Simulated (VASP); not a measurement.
# B3O7 (P-6m2) in VASP: relaxation of cell and atoms with PBE

Aim: the relaxation of cell and atoms of B3O7 with PBE.

All numbers are computed with VASP 6.6.1; they aren't measurements. Logs are shortened: lines on timing, memory, paths and dates and some standing lists are left out, and cuts for length are marked.

## Step 1: The cell of the first run

Symmetry: P-6m2, No. 187, hexagonal system. The conventional cell has a = 4.127 Å, b = 4.127 Å, c = 6.506 Å, α = 90.00°, β = 90.00°, γ = 120.00°. B (site symmetry 3m) has 4 O at 1.46 to 1.49 Å within 2.0 Å. B (site symmetry -6m2) has 6 O at 1.49 Å within 2.0 Å. O (site symmetry -6m2) has 2 B at 1.46 Å within 2.0 Å. O (site symmetry m) has 2 B at 1.49 Å and 5 O at 1.79 to 2.06 Å within 2.1 Å.

The cell was generated, and may not be a known phase.

## Step 2: Relaxation of cell and atoms, PBE

INCAR

```
SYSTEM = B3O7
  PREC = Accurate
  ENCUT = 600
  EDIFF = 1E-6
  ISMEAR = 0
  SIGMA = 0.1
  LREAL = .FALSE.
  LASPH = .TRUE.
  NELM = 60
  ALGO = Normal
  ISIF = 3
  LWAVE = .FALSE.
  LCHARG = .FALSE.
  GGA = PE
  IBRION = 2
  NSW = 90
  EDIFFG = -0.04
```

KPOINTS

```
regular mesh
0
G
  6 6 4
  0 0 0
```

POSCAR

```
B3O7
1.0
    4.1269960100      0.0000000000      0.0000000000
   -2.0634980100      3.5740833900      0.0000000000
    0.0000000000      0.0000000000      6.5057239000
B O
3 7
Direct
    0.6666666700      0.3333333300      0.7249647000
    0.6666666700      0.3333333300      0.2750353000
    0.0000000000      0.0000000000      0.0000000000
    0.6666666700      0.3333333300      0.5000000000
    0.3333333300      0.1666666700      0.8624823500
    0.8333333300      0.1666666700      0.8624823500
    0.8333333300      0.6666666700      0.8624823500
    0.3333333300      0.1666666700      0.1375176500
    0.8333333300      0.1666666700      0.1375176500
    0.8333333300      0.6666666700      0.1375176500
```

Potentials or basis: VASP PAW PBE potentials, release 64 (B, O).

Command:

```console
> cat potpaw_PBE.64/B/POTCAR potpaw_PBE.64/O/POTCAR > POTCAR
> mpirun -np 1 vasp_std > vasp.out
```

OUTCAR:

```text
SYSTEM = B3O7
   PREC = Accurate
   ENCUT = 600
   EDIFF = 1E-6
   ISMEAR = 0
   LREAL = .FALSE.
   LASPH = .TRUE.
   NELM = 60
   ISIF = 3
   GGA = PE
   IBRION = 2
   NSW = 90
   EDIFFG = -0.04

 ion  position               nearest neighbor table
   1  0.667  0.333  0.725-   4 1.46   6 1.49   5 1.49   7 1.49
   2  0.667  0.333  0.275-   4 1.46   9 1.49   8 1.49  10 1.49
   3  0.000  0.000  0.000-   5 1.49   8 1.49   7 1.49  10 1.49   9 1.49   6 1.49
   4  0.667  0.333  0.500-   1 1.46   2 1.46
   5  0.333  0.167  0.862-   3 1.49   1 1.49   8 1.79
   6  0.833  0.167  0.862-   1 1.49   3 1.49   9 1.79
   7  0.833  0.667  0.862-   3 1.49   1 1.49  10 1.79
   8  0.333  0.167  0.138-   3 1.49   2 1.49   5 1.79
   9  0.833  0.167  0.138-   2 1.49   3 1.49   6 1.79
  10  0.833  0.667  0.138-   3 1.49   2 1.49   7 1.79

  LATTYP: Found a hexagonal cell.
 ALAT       =     4.1269960100
 C/A-ratio  =     1.5763824060

  Lattice vectors:

 A1 = (   4.1269960100,   0.0000000000,   0.0000000000)
 A2 = (  -2.0634980100,   3.5740833900,   0.0000000000)
 A3 = (   0.0000000000,   0.0000000000,   6.5057239000)

Analysis of symmetry for initial positions (statically):
=====================================================================
 Subroutine PRICEL returns:
 Original cell was already a primitive cell.

 Routine SETGRP: Setting up the symmetry group for a
 hexagonal supercell.

 Subroutine GETGRP returns: Found 12 space group operations
 (whereof 12 operations were pure point group operations)
 out of a pool of 24 trial point group operations.

The static configuration has the point symmetry D_3h.

Analysis of symmetry for dynamics (positions and initial velocities):
=====================================================================
 Subroutine PRICEL returns:
 Original cell was already a primitive cell.

 Routine SETGRP: Setting up the symmetry group for a
 hexagonal supercell.

 Subroutine GETGRP returns: Found 12 space group operations
 (whereof 12 operations were pure point group operations)
 out of a pool of 24 trial point group operations.

The dynamic configuration has the point symmetry D_3h.

 Subroutine INISYM returns: Found 12 space group operations
 (whereof 12 operations are pure point group operations),
 and found     1 'primitive' translations

----------------------------------------------------------------------------------------

                                     Primitive cell

  volume of cell :      95.9609
[... 116 lines left out ...]
   ISMEAR =     0;   SIGMA  =   0.10  broadening in eV -4-tet -1-fermi 0-gaus
   EFERMI_NEDOS =   21; number of points for ismear=-14 and -15
   IALGO  =     38    algorithm
   IMIX   =      4    mixing-type and parameters
     AMIX     =   0.40;   BMIX     =  1.00
     AMIX_MAG =   1.60;   BMIX_MAG =  1.00
  volume/ion in A,a.u.               =       9.60        64.76
  Fermi-wavevector in a.u.,A,eV,Ry     =   1.326071  2.505911 23.925358  1.758464
  Thomas-Fermi vector in A             =   2.455485
   LORBIT       =      0    0 simple, 1 ext, 2 COOP (PROOUT), +10 PAW based schemes
   GGA     = PE    functional components
   LHFCALC =     F    Hartree Fock is set to
   AEXX    =    0.0000 exact exchange contribution
   IVDW    =     0    specifies the selected vdW correction
   LEPSILON=     F    determine dielectric tensor
   LRPA    =     F    only Hartree local field effects (RPA)
 conjugate gradient relaxation of ions
 non-spin polarized calculation
 Gauss-broadening in eV      SIGMA  =   0.10
  energy-cutoff  :      600.00
  volume of cell :       95.96
 maximum number of plane-waves:      3224
 NGX is ok and might be reduce to    36

--------------------------------------- Ionic step        1  -------------------------------------------

 number of electron      50.9999992 magnetization

 Free energy of the ion-electron system (eV)
  ---------------------------------------------------
  ext. energy  EPLUGINS =         0.00000000
  ---------------------------------------------------
  free energy    TOTEN  =       -57.51167784 eV

  energy without entropy =      -57.49151116  energy(sigma->0) =      -57.50159450

------------------------ aborting loop because EDIFF is reached ----------------------------------------

  FORCE on cell =-STRESS in cart. coord.  units (eV):
  Direction    XX          YY          ZZ          XY          YZ          ZX
  --------------------------------------------------------------------------------------
  -------------------------------------------------------------------------------------
  Total       25.0266054     25.0266054      2.0707103     -0.0000000     -0.0000000      0.0000000
  in kB      417.8478479    417.8478489     34.5728813     -0.0000006     -0.0000000      0.0000000
  external PRESSURE =     290.0895260 kB  Pullay stress =       0.0000000 kB
[... 113 lines left out ...]
  FREE ENERGIE OF THE ION-ELECTRON SYSTEM (eV)
  ---------------------------------------------------
  free  energy   TOTEN  =       -61.4322580132 eV

  energy  without entropy=      -61.3990538044  energy(sigma->0) =      -61.41565591

 E-fermi :  -0.2022     XC(G=0):  -8.9401

 val. band max:       -0.2199524254   @ k =   0.3333   0.0000   0.0000
 cond. band min:      -0.1869632577   @ k =   0.3333   0.0000   0.2500
 fundamental gap:      0.0329891677
 Fermi energy:        -0.2022481600

 k-point     1 :       0.0000    0.0000    0.0000
  band No.  band energies     occupation
      1     -21.7630      2.00000
      2     -19.3285      2.00000
      3     -19.1866      2.00000
      4     -19.1866      2.00000
      5     -18.7473      2.00000
      6     -17.0895      2.00000
[... 703 lines left out ...]
     30       9.6315      0.00000
     31       9.9031      0.00000

[... ionic steps 4 to 18 ...]

--------------------------------------- Ionic step       19  -------------------------------------------

 number of electron      51.0000003 magnetization

------------------------ aborting loop because EDIFF is reached ----------------------------------------
[... 83 lines left out ...]
--------------------------------------- Ionic step       21  -------------------------------------------

 number of electron      51.0000002 magnetization

 Free energy of the ion-electron system (eV)
  ---------------------------------------------------
  ext. energy  EPLUGINS =         0.00000000
  ---------------------------------------------------
  free energy    TOTEN  =       -63.48522861 eV

  energy without entropy =      -63.46721906  energy(sigma->0) =      -63.47622383

 E-fermi :   0.6394     XC(G=0):  -8.7874

 val. band max:        0.6181884803   @ k =   0.3333   0.0000   0.2500
 cond. band min:       0.6827701604   @ k =   0.3333   0.3333   0.0000
 fundamental gap:      0.0645816800
 Fermi energy:         0.6394340472

 k-point     1 :       0.0000    0.0000    0.0000
  band No.  band energies     occupation
      1     -22.3161      2.00000
      2     -20.0310      2.00000
      3     -20.0310      2.00000
      4     -19.3279      2.00000
      5     -18.7741      2.00000
      6     -16.6524      2.00000
[... 740 lines left out ...]
  FREE ENERGIE OF THE ION-ELECTRON SYSTEM (eV)
  ---------------------------------------------------
  free  energy   TOTEN  =       -63.4852286091 eV

  energy  without entropy=      -63.4672190599  energy(sigma->0) =      -63.47622383

 reached required accuracy - stopping structural energy minimisation
```

Wall time 11 min (1 thread of AMD EPYC 9R45 (Zen 5), shared host); peak memory 0.24 GiB.

Results:

| Quantity | Value |
| --- | --- |
| Free energy | -63.4852 eV |
| Relaxed volume | 11.05 Å³/atom |
| Relaxed cell | a = 4.812 Å, b = 4.812 Å, c = 5.511 Å, α = 90.00°, β = 90.00°, γ = 120.00° |
| Space group after relaxing (to 0.1 Å) | P-6m2 (No. 187) |
| Energy gained by relaxing | 597.4 meV/atom |
| Ionic steps | 21 |
| Pressure after relaxing | -0.2 GPa |
| Largest force after relaxing | 0.029 eV/Å |
| Band gap on the k mesh | zero (an odd number of electrons rules out a gap without spin polarisation) |

Forces on the atoms (eV/Å):
```
B    0.000  0.000  0.012
B    0.000  0.000 -0.012
B    0.000  0.000  0.000
O    0.000  0.000  0.000
O    0.004  0.002 -0.028
O   -0.004  0.002 -0.028
O    0.000 -0.005 -0.028
O    0.004  0.002  0.028
O   -0.004  0.002  0.028
O    0.000 -0.005  0.028
```

Step by step:
| step | energy change (eV) | largest force (eV/Å) | pressure (GPa) | volume (Å³) |
| --- | --- | --- | --- | --- |
| 1 | 0.0000 | 5.2382 | 29.01 | 95.96 |
| 2 | -3.2925 | 3.4861 | -9.24 | 121.74 |
| 3 | -3.9206 | 2.6302 | -3.26 | 112.21 |
| 4 | -4.7831 | 2.6811 | -7.78 | 113.81 |
| 5 | -4.8967 | 1.4859 | -7.87 | 113.44 |
| 6 | -5.2893 | 1.4200 | 2.47 | 106.03 |
| 7 | -5.2894 | 1.4219 | 2.67 | 105.90 |
| 8 | -5.4395 | 0.6629 | 1.46 | 106.78 |
| 9 | -5.4488 | 0.8426 | 1.20 | 107.08 |
| 10 | -5.5459 | 0.8174 | 0.28 | 107.69 |
| 11 | -5.6795 | 1.4775 | -2.17 | 109.44 |
| 12 | -5.7831 | 1.0928 | -1.19 | 108.85 |
| 13 | -5.8724 | 0.4871 | 1.77 | 107.53 |
| 14 | -5.9084 | 0.3528 | 1.53 | 108.12 |
| 15 | -5.9258 | 0.4186 | 1.35 | 108.71 |
| 16 | -5.9192 | 0.8190 | 1.09 | 109.89 |
| 17 | -5.9294 | 0.4681 | 1.27 | 109.11 |
| 18 | -5.9612 | 0.2953 | -0.02 | 110.12 |
| 19 | -5.9706 | 0.0889 | -0.96 | 111.01 |
| 20 | -5.9708 | 0.1154 | -0.86 | 110.89 |
| 21 | -5.9736 | 0.0288 | -0.23 | 110.51 |

Final structure:
```cif
data_structure
_symmetry_space_group_name_H-M 'P 1'
_symmetry_Int_Tables_number 1
_cell_length_a 4.8121
_cell_length_b 4.8121
_cell_length_c 5.5105
_cell_angle_alpha 90.000
_cell_angle_beta 90.000
_cell_angle_gamma 120.000
_cell_volume 110.51
loop_
_atom_site_label
_atom_site_type_symbol
_atom_site_fract_x
_atom_site_fract_y
_atom_site_fract_z
_atom_site_occupancy
B1 B 0.66667 0.33333 0.75241 1
B2 B 0.66667 0.33333 0.24759 1
B3 B 0.00000 0.00000 0.00000 1
O1 O 0.66667 0.33333 0.50000 1
O2 O 0.33153 0.16577 0.84207 1
O3 O 0.83423 0.16577 0.84207 1
O4 O 0.83423 0.66847 0.84207 1
O5 O 0.33153 0.16577 0.15793 1
O6 O 0.83423 0.16577 0.15793 1
O7 O 0.83423 0.66847 0.15793 1
```

Caveat: the volume moved by over 15 % at a fixed basis, so the end points are rough; an odd number of electrons without spin polarisation forces a metal; a magnetic or distorted state may lie lower.

The gap in the log of VASP goes by the Fermi energy; the results here count the filled bands.